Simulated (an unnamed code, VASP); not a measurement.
## CuI: VASP beside the unnamed code

File POSCAR:

```
CuI
1.0
    0.0000000000      2.9517885324      2.9517885324
    2.9517885324      0.0000000000      2.9517885324
    2.9517885324      2.9517885324      0.0000000000
Cu I
1 1
Direct
    0.0000000000      0.0000000000      0.0000000000
    0.2500000000      0.2500000000      0.2500000000
```

The input INCAR.step1:

```
SYSTEM = CuI
PREC = Accurate
ENCUT = 520
ISMEAR = 0
SIGMA = 0.01
LREAL = .False.
LASPH = .True.
NELM = 60
NBANDS = 16
GGA = PE
ALGO = Normal
EDIFF = 1E-4
LWAVE = .True.
LCHARG = .False.
```

Contents of INCAR.step2:

```
SYSTEM = CuI
PREC = Accurate
ENCUT = 520
EDIFF = 1E-7
ISMEAR = 0
SIGMA = 0.01
LREAL = .False.
LASPH = .True.
NELM = 60
ALGO = Normal
ISIF = 2
LWAVE = .False.
LCHARG = .False.
METAGGA = R2SCAN
LMIXTAU = .True.
NBANDS = 16
ISTART = 1
```

Contents of KPOINTS:

```
regular mesh
0
Gamma
  8 8 8
  0 0 0
```

Input for the unnamed code:

```yaml
crystal:
  lattice:
    - [0.0, 2.9517885324, 2.9517885324]
    - [2.9517885324, 0.0, 2.9517885324]
    - [2.9517885324, 2.9517885324, 0.0]
  atoms:
    - { symbol: Cu, position: [0.0, 0.0, 0.0] }
    - { symbol: I, position: [0.25, 0.25, 0.25] }
kpoints:
  mp_grid: { grid: [8, 8, 8] }
  band_path:
    path:
      - [0.0, 0.0, 0.0]
      - [-0.5, -0.5, 0.0]
      - [-0.375, -0.375, 0.25]
      - [-0.375, 0.0, 0.375]
      - [0.0, 0.0, 0.5]
      - [-0.5, -0.25, 0.25]
    npoints: 1
hamiltonian:
  xc: r2scan
scf:
  occupations: { method: fixed }
  n_extra_bands: 4
output:
  forces: true
  stress: true
  eigenvalues: true
```

Change from the starting cell: hydrostatic strain -2.0%.

Alike in both runs: task single point; functional r2SCAN; k mesh 8 × 8 × 8; no spin polarisation.

|  | VASP | unnamed code |
| --- | --- | --- |
| version | VASP 6.6.1 | unnamed code |
| potentials or method | VASP PAW PBE potentials, release 64 (Cu, I) | plane waves, PAW |
| plane-wave cutoff (eV) | 520 | 500 |
| occupations | gaussian, width 0.01 eV | fixed |
| valence electrons in the cell | 18 | 36 |

|  | VASP | unnamed code | unnamed code less VASP |
| --- | --- | --- | --- |
| gap on the k mesh at the Fermi level (eV) | 1.86 | 1.86 | -0.008 |
| pressure (GPa) | 3.0 | 3.1 | +0.05 |

VASP's potentials were made for PBE, not for r2SCAN. VASP's potentials hold 18 valence electrons a cell and the unnamed code's 36, so a difference there can come from the potentials and not from the codes.

Neither program's run includes spin-orbit coupling.

Time and hardware:

- unnamed code: 3.1 s of wall time on 4 threads of an AMD EPYC 7R43 (Zen 3), started by `dft run input.yaml --threads 4 --pin off --max-ram 4608MiB --backend cpu --events-out ev --progress --plain --runs-dir out`.

Each time is that of a single run on a host shared with other jobs, which can slow it. A time includes anything else that the run computed. The unnamed code was a development build. These times show the scale of the cost.
